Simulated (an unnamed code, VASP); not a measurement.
**B4Pb in VASP and in the unnamed code**

```
CELL_PARAMETERS angstrom
0.00000 -3.34238 0.00000
-6.30987 0.00000 0.00000
0.00000 0.00000 -7.42658
ATOMIC_POSITIONS crystal
B 0.50000 0.87467 0.63039
B 0.50000 0.37467 0.63039
B 0.50000 0.62533 0.63039
B 0.50000 0.12533 0.63039
B 0.50000 0.87467 0.36961
B 0.50000 0.37467 0.36961
B 0.50000 0.62533 0.36961
B 0.50000 0.12533 0.36961
Pb 0.50000 0.75000 0.00000
Pb 0.50000 0.25000 0.00000
```

Alike in both runs: task single point; functional PBE; k mesh 6 × 4 × 4; occupations gaussian, width 0.2 eV; no spin polarisation.

```csv
,VASP,unnamed code
version,VASP 6.6.1,unnamed code
potentials or method,"VASP PAW PBE potentials, release 64 (B, Pb_d)","scalar-relativistic, plane waves, PAW"
plane-wave cutoff (eV),520,420
valence electrons in the cell,52,52
```

|  | VASP | unnamed code | unnamed code less VASP |
| --- | --- | --- | --- |
| gap on the k mesh at the Fermi level (eV) | none | none | - |
| pressure (GPa) | -0.1 | 0.0 | +0.05 |
| traceless stress, the component that is largest in VASP (GPa) | -0.34 | -0.31 | +0.026 |
| rms of the force components (eV/Å) | 0.052 | 0.052 | 0.0000 |

Atom by atom the forces differ by 0.002 eV/Å (rms over components). A gap of «none» marks a metal or a gap that the smearing closes.

Spin-orbit coupling is off throughout.

Cost of the runs:

- unnamed code: 3.6 s of wall time on 1 thread of an AMD EPYC 9R45 (Zen 5), started by `dft run input.yaml --threads 1 --pin off --max-ram 2560MiB --backend cpu --events-out ev --progress --plain --runs-dir out`.

Each run was timed once on a shared host, so it is rough. A time includes anything else that the run computed. The unnamed code was a development build.
